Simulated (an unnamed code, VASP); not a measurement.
# Two plane-wave programs on AlNi

```
Al Ni
1.0
     2.89305    0.00000    0.00000
     0.00000    2.89305    0.00000
     0.00000    0.00000    2.89305
Al Ni
1 1
Direct
  0.00000 0.00000 0.00000
  0.50000 0.50000 0.50000
```

Alike in both runs: functional PBE; k mesh 14 × 14 × 14; occupations gaussian, width 0.1 eV; no spin polarisation.

The unnamed code relaxed the structure, and its values are those at the end. VASP's run is a single point on that final structure, the one shown.

|  | VASP | unnamed code |
| --- | --- | --- |
| version | VASP 6.6.1 | unnamed code |
| potentials or method | VASP PAW PBE potentials, release 64 (Al, Ni), cutoff 520 eV | scalar-relativistic, plane waves, PAW |
| valence electrons in the cell | 13 | 21 |

```tsv
	VASP	unnamed code	unnamed code less VASP
gap on the k mesh at the Fermi level (eV)	none	none	-
pressure (GPa)	0.0	0.0	+0.04
```

A gap of «none» marks a metal or a gap that the smearing closes. VASP's potentials hold 13 valence electrons a cell and the unnamed code's 21, so a difference there can come from the potentials and not from the codes.
